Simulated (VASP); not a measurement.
Set up this calculation in VASP 6.6.1, as the native input.

| Item | Value |
| --- | --- |
| Task | single point |
| Functional | r2SCAN |
| Potentials or basis | VASP PAW PBE potentials, release 64 (Ti_sv, O) |
| Cutoff | 520 eV |
| k mesh | 6 × 6 × 10 |
| Occupations | gaussian, width 0.02 eV |
| Spin | no spin polarisation |
| Dipole correction | no |
| Further INCAR settings | ALGO = Normal; EDIFF = 1e-06; NBANDS = 33 |

The system is TiO2.

```
Ti O
1.0
     4.52435    0.00000    0.00000
     0.00000    4.52435    0.00000
     0.00000    0.00000    2.93077
Ti O
2 4
Direct
  0.50000 0.50000 0.00000
  0.00000 0.00000 0.50000
  0.69661 0.69661 0.50000
  0.80339 0.19661 0.00000
  0.19661 0.80339 0.00000
  0.30339 0.30339 0.50000
```

One way to write it, as run:

POSCAR

```
TiO2
1.0
    4.5243504400      0.0000000000      0.0000000000
    0.0000000000      4.5243504400      0.0000000000
    0.0000000000      0.0000000000      2.9307679397
Ti O
2 4
Direct
    0.5000000000      0.5000000000      0.0000000000
    0.0000000000      0.0000000000      0.5000000000
    0.6966145809      0.6966145809      0.5000000000
    0.8033854191      0.1966145809      0.0000000000
    0.1966145809      0.8033854191      0.0000000000
    0.3033854191      0.3033854191      0.5000000000
```

INCAR.step1

```
  PREC = Accurate
  ENCUT = 520
  ISMEAR = 0
  SIGMA = 0.02
  LREAL = False
  LASPH = True
  NELM = 60
  NBANDS = 33
  GGA = PE
  ALGO = Normal
  EDIFF = 1E-4
  LWAVE = True
  LCHARG = False
```

INCAR.step2

```
  PREC = Accurate
  ENCUT = 520
  EDIFF = 1E-6
  ISMEAR = 0
  SIGMA = 0.02
  LREAL = False
  LASPH = True
  NELM = 60
  ALGO = Normal
  ISIF = 2
  LWAVE = False
  LCHARG = False
  METAGGA = R2SCAN
  LMIXTAU = True
  NBANDS = 33
  ISTART = 1
```

KPOINTS

```
regular mesh
0
Gamma
  6 6 10
```

Potentials or basis: VASP PAW PBE potentials, release 64 (Ti_sv, O).

Command:

```bash
$ cat potpaw_PBE.64/Ti_sv/POTCAR potpaw_PBE.64/O/POTCAR > POTCAR
$ cp INCAR.step1 INCAR
$ mpirun -np 1 vasp_std > vasp.out
$ cp INCAR.step2 INCAR
$ mpirun -np 1 vasp_std > vasp.out
```

Results of the run:

```yaml
Pressure: 11.4 GPa
Largest_force: 0.026 eV/Å
Band_gap_on_the_k_mesh: 2.28 eV
```

Caveat: the cell stands under pressure; the PAW data sets were made with another functional, which shifts forces and pressure a little.

Run time: 15 min on 1 thread of AMD EPYC 7571, with other jobs on the host, peak memory 0.2 GiB.
